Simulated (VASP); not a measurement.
# ZrO2 (t.b) (Fm-3m) in VASP: single point with PBE

Aim: the single point of ZrO2 (t.b) with PBE.

All numbers are computed with VASP 6.6.1; they aren't measurements. Logs are shortened: lines on timing, memory, paths and dates and some standing lists are left out, and cuts for length are marked.

**1. The cell of the first run**

The structure is cubic, space group Fm-3m (No. 225). Conventional cell: a = 5.116 Å, b = 5.116 Å, c = 5.116 Å, α = 90.00°, β = 90.00°, γ = 90.00°. Zr (site symmetry m-3m) has 8 O at 2.22 Å within 2.9 Å. O (site symmetry -43m) has 4 Zr at 2.22 Å and 6 O at 2.56 Å within 2.9 Å.

**2. Single point, PBE**

The input, INCAR:

```
PREC = Accurate
ENCUT = 600
EDIFF = 1E-6
ISMEAR = 0
SIGMA = 0.02
LREAL = False
LASPH = True
NELM = 120
ALGO = Normal
ISIF = 2
LWAVE = False
LCHARG = False
GGA = PE
NBANDS = 19
GGA_COMPAT = False
```

The input, KPOINTS:

```
Automatic mesh
0
Gamma
  8 8 8
```

The input, POSCAR:

```
ZrO2
1.0
    0.0000000000      2.5578902972      2.5578902972
    2.5578902972      0.0000000000      2.5578902972
    2.5578902972      2.5578902972      0.0000000000
Zr O
1 2
Direct
    0.0000000000      0.0000000000      0.0000000000
    0.2500000000      0.2500000000      0.2500000000
    0.7500000000      0.7500000000      0.7500000000
```

Potentials or basis: VASP PAW PBE potentials, release 64 (Zr_sv, O).

Launch:

```
cat potpaw_PBE.64/Zr_sv/POTCAR potpaw_PBE.64/O/POTCAR > POTCAR
mpirun -np 1 vasp_std > vasp.out
```

OUTCAR:

```text
PREC = Accurate
   ENCUT = 600
   EDIFF = 1E-6
   ISMEAR = 0
   LREAL = False
   LASPH = True
   NELM = 120
   ISIF = 2
   GGA = PE

 ion  position               nearest neighbor table
   1  0.000  0.000  0.000-   3 2.22   3 2.22   3 2.22   2 2.22   3 2.22   2 2.22   2 2.22   2 2.22

   2  0.250  0.250  0.250-   1 2.22   1 2.22   1 2.22   1 2.22
   3  0.750  0.750  0.750-   1 2.22   1 2.22   1 2.22   1 2.22

  LATTYP: Found a face centered cubic cell.
 ALAT       =     5.1157805944

  Lattice vectors:

 A1 = (   0.0000000000,   2.5578902972,   2.5578902972)
 A2 = (   2.5578902972,   0.0000000000,   2.5578902972)
 A3 = (   2.5578902972,   2.5578902972,   0.0000000000)

Analysis of symmetry for initial positions (statically):
=====================================================================
 Subroutine PRICEL returns:
 Original cell was already a primitive cell.

 Routine SETGRP: Setting up the symmetry group for a
 face centered cubic supercell.

 Subroutine GETGRP returns: Found 48 space group operations
 (whereof 48 operations were pure point group operations)
 out of a pool of 48 trial point group operations.

The static configuration has the point symmetry O_h .

Analysis of symmetry for dynamics (positions and initial velocities):
=====================================================================
 Subroutine PRICEL returns:
 Original cell was already a primitive cell.

 Routine SETGRP: Setting up the symmetry group for a
 face centered cubic supercell.

 Subroutine GETGRP returns: Found 48 space group operations
 (whereof 48 operations were pure point group operations)
 out of a pool of 48 trial point group operations.

The dynamic configuration has the point symmetry O_h .

 Subroutine INISYM returns: Found 48 space group operations
 (whereof 48 operations are pure point group operations),
 and found     1 'primitive' translations

----------------------------------------------------------------------------------------

                                     Primitive cell

  volume of cell :      33.4715

  direct lattice vectors                    reciprocal lattice vectors
     0.000000000  2.557890297  2.557890297    -0.195473590  0.195473590  0.195473590
     2.557890297  0.000000000  2.557890297     0.195473590 -0.195473590  0.195473590
     2.557890297  2.557890297  0.000000000     0.195473590  0.195473590 -0.195473590

  length of vectors
     3.617403149  3.617403149  3.617403149     0.338570190  0.338570190  0.338570190

  position of ions in fractional coordinates (direct lattice)
     0.000000000  0.000000000  0.000000000
     0.250000000  0.250000000  0.250000000
     0.750000000  0.750000000  0.750000000

  ion indices of the primitive-cell ions
   primitive index   ion index
                 1           1
                 2           2
                 3           3

----------------------------------------------------------------------------------------

 KPOINTS: Automatic mesh

Automatic generation of k-mesh.
 Grid dimensions read from file:
 generate k-points for:    8    8    8

 Generating k-lattice:

  Cartesian coordinates                     Fractional coordinates (reciprocal lattice)
    -0.024434199  0.024434199  0.024434199     0.125000000  0.000000000  0.000000000
     0.024434199 -0.024434199  0.024434199     0.000000000  0.125000000  0.000000000
     0.024434199  0.024434199 -0.024434199     0.000000000  0.000000000  0.125000000

  Length of vectors
     0.042321274  0.042321274  0.042321274

  Shift w.r.t. Gamma in fractional coordinates (k-lattice)
     0.000000000  0.000000000  0.000000000

 Subroutine IBZKPT returns following result:
 ===========================================

 Found     29 irreducible k-points:

 Following reciprocal coordinates:
            Coordinates               Weight
  0.000000  0.000000  0.000000      1.000000
  0.125000  0.000000  0.000000      8.000000
  0.250000  0.000000  0.000000      8.000000
  0.375000  0.000000  0.000000      8.000000
  0.500000  0.000000  0.000000      4.000000
  0.125000  0.125000  0.000000      6.000000
[... 16 lines left out ...]
  0.500000  0.250000  0.125000     48.000000
 -0.375000  0.250000  0.125000     24.000000
 [... further k-points ...]
   k-points           NKPTS =     29   k-points in BZ     NKDIM =     29   number of bands    NBANDS=     19
   number of dos      NEDOS =    301   number of ions     NIONS =      3
   total plane-waves  NPLWV =  27000
   dimension x,y,z NGX =    30 NGY =   30 NGZ =   30
   dimension x,y,z NGXF=    60 NGYF=   60 NGZF=   60
   ions per type =               1   2
   NGX,Y,Z   is equivalent  to a cutoff of  13.79, 13.79, 13.79 a.u.
   NGXF,Y,Z  is equivalent  to a cutoff of  27.57, 27.57, 27.57 a.u.
 SYSTEM =  unknown system
   PREC   = accura    normal or accurate (medium, high low for compatibility)
   ISTART =      0    job   : 0-new  1-cont  2-samecut
   ICHARG =      2    charge: 1-file 2-atom 10-const
   ISPIN  =      1    spin polarized calculation?
   LNONCOLLINEAR =      F non collinear calculations
   LSORBIT =      F    spin-orbit coupling
   LASPH  =      T    aspherical Exc in radial PAW
   ENCUT  =  600.0 eV  44.10 Ry    6.64 a.u.   7.22  7.22  7.22*2*pi/ulx,y,z
   NELM   =    120;   NELMIN=  2; NELMDL= -5     # of ELM steps
   EDIFF  = 0.1E-05   stopping-criterion for ELM
   LREAL  =      F    real-space projection
   EDIFFG = 0.1E-04   stopping-criterion for IOM
   NSW    =      0    number of steps for IOM
   IBRION =     -1    ionic relax: 0-MD 1-quasi-New 2-CG
   NFREE  =      0    steps in history (QN), initial steepest desc. (CG)
   ISIF   =      2    stress and relaxation
   ISYM   =      2    0-nonsym 1-usesym 2-fastsym
   POTIM  = 0.5000    time-step for ionic-motion
   TEBEG  =    0.0;   TEEND  =   0.0 temperature during run
   PSTRESS=    0.0 pullay stress
   NELECT =      24.0000    total number of electrons
   NUPDOWN=      -1.0000    fix difference up-down
   EMIN   =  10.00;   EMAX   =-10.00  energy-range for DOS
   EFERMI =   0.00;   METHOD = LEGACY
   ISMEAR =     0;   SIGMA  =   0.02  broadening in eV -4-tet -1-fermi 0-gaus
   EFERMI_NEDOS =   21; number of points for ismear=-14 and -15
   IALGO  =     38    algorithm
   IMIX   =      4    mixing-type and parameters
     AMIX     =   0.40;   BMIX     =  1.00
     AMIX_MAG =   1.60;   BMIX_MAG =  1.00
  volume/ion in A,a.u.               =      11.16        75.29
  Fermi-wavevector in a.u.,A,eV,Ry     =   1.465278  2.768974 29.212243  2.147039
  Thomas-Fermi vector in A             =   2.581154
   LORBIT       =      0    0 simple, 1 ext, 2 COOP (PROOUT), +10 PAW based schemes
   GGA     = PE    functional components
   LHFCALC =     F    Hartree Fock is set to
   AEXX    =    0.0000 exact exchange contribution
   IVDW    =     0    specifies the selected vdW correction
   LEPSILON=     F    determine dielectric tensor
   LRPA    =     F    only Hartree local field effects (RPA)
 non-spin polarized calculation
 Gauss-broadening in eV      SIGMA  =   0.02
  energy-cutoff  :      600.00
  volume of cell :       33.47
 maximum number of plane-waves:      1139
 NGX is ok and might be reduce to    30
   NGX = 15   NGY = 15   NGZ = 15

 number of electron      23.9999994 magnetization

 Free energy of the ion-electron system (eV)
  ---------------------------------------------------
  ext. energy  EPLUGINS =         0.00000000
  ---------------------------------------------------
  free energy    TOTEN  =       -28.57332157 eV

  energy without entropy =      -28.57332157  energy(sigma->0) =      -28.57332157

 E-fermi :   7.1444     XC(G=0): -11.7012

 val. band max:        7.0510995782   @ k =   0.5000   0.5000   0.0000
 cond. band min:      10.3630915366   @ k =   0.0000   0.0000   0.0000
 fundamental gap:      3.3119919584
 Fermi energy:         7.1444172043

 k-point     1 :       0.0000    0.0000    0.0000
  band No.  band energies     occupation
      1     -41.1085      2.00000
      2     -18.9268      2.00000
      3     -18.9268      2.00000
      4     -18.9268      2.00000
      5     -11.0722      2.00000
      6      -8.5711      2.00000
[... 11 lines left out ...]
     18      16.2357      0.00000
     19      21.3148      0.00000

 k-point     2 :       0.1250    0.0000    0.0000
  band No.  band energies     occupation
      1     -41.1023      2.00000
      2     -19.0300      2.00000
      3     -18.9365      2.00000
      4     -18.9365      2.00000
      5     -10.8649      2.00000
      6      -8.7214      2.00000
[... 11 lines left out ...]
     18      16.0159      0.00000
     19      20.9637      0.00000

 k-point     3 :       0.2500    0.0000    0.0000
  band No.  band energies     occupation
      1     -41.0871      2.00000
      2     -19.2636      2.00000
      3     -18.9597      2.00000
      4     -18.9597      2.00000
      5     -10.4141      2.00000
      6      -8.9963      2.00000
[... 11 lines left out ...]
     18      15.9975      0.00000
     19      20.2574      0.00000

 k-point     4 :       0.3750    0.0000    0.0000
  band No.  band energies     occupation
      1     -41.0718      2.00000
      2     -19.4790      2.00000
      3     -18.9827      2.00000
      4     -18.9827      2.00000
      5     -10.1434      2.00000
      6      -9.0397      2.00000
[... 11 lines left out ...]
     18      16.3594      0.00000
     19      20.3046      0.00000

 k-point     5 :       0.5000    0.0000    0.0000
  band No.  band energies     occupation
      1     -41.0655      2.00000
      2     -19.5637      2.00000
      3     -18.9922      2.00000
      4     -18.9922      2.00000
      5     -10.1242      2.00000
      6      -8.9496      2.00000
[... 11 lines left out ...]
     18      16.0431      0.00000
     19      20.8262      0.00000

 k-point     6 :       0.1250    0.1250    0.0000
  band No.  band energies     occupation
      1     -41.1002      2.00000
      2     -19.0416      2.00000
      3     -18.9509      2.00000
      4     -18.9509      2.00000
      5     -10.7904      2.00000
      6      -8.7753      2.00000
[... 11 lines left out ...]
     18      15.9382      0.00000
     19      21.0517      0.00000

 k-point     7 :       0.2500    0.1250    0.0000
  band No.  band energies     occupation
      1     -41.0880      2.00000
      2     -19.2143      2.00000
      3     -18.9782      2.00000
      4     -18.9775      2.00000
      5     -10.3975      2.00000
      6      -9.0247      2.00000
[... 11 lines left out ...]
     18      15.9052      0.00000
     19      20.7773      0.00000

 k-point     8 :       0.3750    0.1250    0.0000
  band No.  band energies     occupation
      1     -41.0727      2.00000
      2     -19.4145      2.00000
      3     -19.0217      2.00000
      4     -19.0005      2.00000
      5     -10.0333      2.00000
      6      -9.1610      2.00000
[... 256 lines left out ...]
 k-point    20 :      -0.3750    0.3750    0.0000
  band No.  band energies     occupation
      1     -41.0524      2.00000
      2     -19.4769      2.00000
      3     -19.2561      2.00000
      4     -19.0581      2.00000
      5      -9.5941      2.00000
      6      -9.1987      2.00000
[... 11 lines left out ...]
     18      19.1141      0.00000
     19      21.6644      0.00000

 k-point    21 :       0.5000    0.5000    0.0000
  band No.  band energies     occupation
      1     -41.0512      2.00000
      2     -19.6148      2.00000
      3     -19.0896      2.00000
      4     -19.0896      2.00000
      5      -9.7447      2.00000
      6      -9.0415      2.00000
[... 11 lines left out ...]
     18      20.3296      0.00000
     19      20.5826      0.00000

 k-point    22 :       0.3750    0.2500    0.1250
  band No.  band energies     occupation
      1     -41.0757      2.00000
      2     -19.3366      2.00000
      3     -19.0625      2.00000
      4     -18.9901      2.00000
      5     -10.0035      2.00000
      6      -9.2388      2.00000
[... 11 lines left out ...]
     18      16.6793      0.00000
     19      21.0161      0.00000

 k-point    23 :       0.5000    0.2500    0.1250
  band No.  band energies     occupation
      1     -41.0634      2.00000
      2     -19.4386      2.00000
      3     -19.1474      2.00000
      4     -19.0164      2.00000
      5      -9.7457      2.00000
      6      -9.2767      2.00000
[... 11 lines left out ...]
     18      17.5128      0.00000
     19      21.1594      0.00000

 k-point    24 :      -0.3750    0.2500    0.1250
  band No.  band energies     occupation
      1     -41.0583      2.00000
      2     -19.4769      2.00000
      3     -19.1829      2.00000
      4     -19.0293      2.00000
      5      -9.7513      2.00000
      6      -9.1680      2.00000
[... 11 lines left out ...]
     18      17.6368      0.00000
     19      21.3986      0.00000

 [... further k-points ...]

------------------------ aborting loop because EDIFF is reached ----------------------------------------

  FORCE on cell =-STRESS in cart. coord.  units (eV):
  Direction    XX          YY          ZZ          XY          YZ          ZX
  --------------------------------------------------------------------------------------
  -------------------------------------------------------------------------------------
  Total        0.0170901      0.0170901      0.0170901      0.0000000      0.0000000      0.0000000
  in kB        0.8180512      0.8180512      0.8180512      0.0000000      0.0000000      0.0000000
  external PRESSURE =       0.8180512 kB  Pullay stress =       0.0000000 kB

 VOLUME and BASIS-vectors are now :
 -----------------------------------------------------------------------------
  energy-cutoff  :      600.00
  volume of cell :       33.47
      direct lattice vectors                 reciprocal lattice vectors
     0.000000000  2.557890297  2.557890297    -0.195473590  0.195473590  0.195473590
     2.557890297  0.000000000  2.557890297     0.195473590 -0.195473590  0.195473590
     2.557890297  2.557890297  0.000000000     0.195473590  0.195473590 -0.195473590

 POSITION                                       TOTAL-FORCE (eV/Angst)
 -----------------------------------------------------------------------------------
      0.00000      0.00000      0.00000         0.000000      0.000000      0.000000
      1.27895      1.27895      1.27895         0.000000      0.000000     -0.000000
      3.83684      3.83684      3.83684        -0.000000     -0.000000     -0.000000
 -----------------------------------------------------------------------------------
    total drift:                                0.000000     -0.000000      0.000000

  FREE ENERGIE OF THE ION-ELECTRON SYSTEM (eV)
  ---------------------------------------------------
  free  energy   TOTEN  =       -28.5733215684 eV

  energy  without entropy=      -28.5733215684  energy(sigma->0) =      -28.57332157
```

Run time: 12 s. Hardware: 1 thread of Intel Xeon 6975P-C (Granite Rapids), shared host; peak memory 0.17 GiB.

What came out:

```yaml
Free_energy: -28.5733 eV
Pressure: 0.1 GPa
Band_gap_on_the_k_mesh: 3.31 eV, indirect (least direct gap 3.74 eV)
```

Levels at points of the mesh, in eV from the valence-band top:
```csv
k point,band 9,band 10,band 11,band 12,band 13,band 14,band 15,band 16
"(0.00, 0.00, 0.00)",-5.14,-0.53,-0.53,-0.53,3.31,3.31,6.47,9.18
"(0.50, 0.00, 0.00)",-2.50,-2.46,-1.63,-1.63,3.94,3.94,5.95,8.30
"(0.50, 0.50, 0.00)",-3.12,-1.49,-1.49,0.00,3.74,4.66,5.70,7.15
```

A k mesh can miss the band edges. As with any semilocal functional, this PBE gap is likely too small.
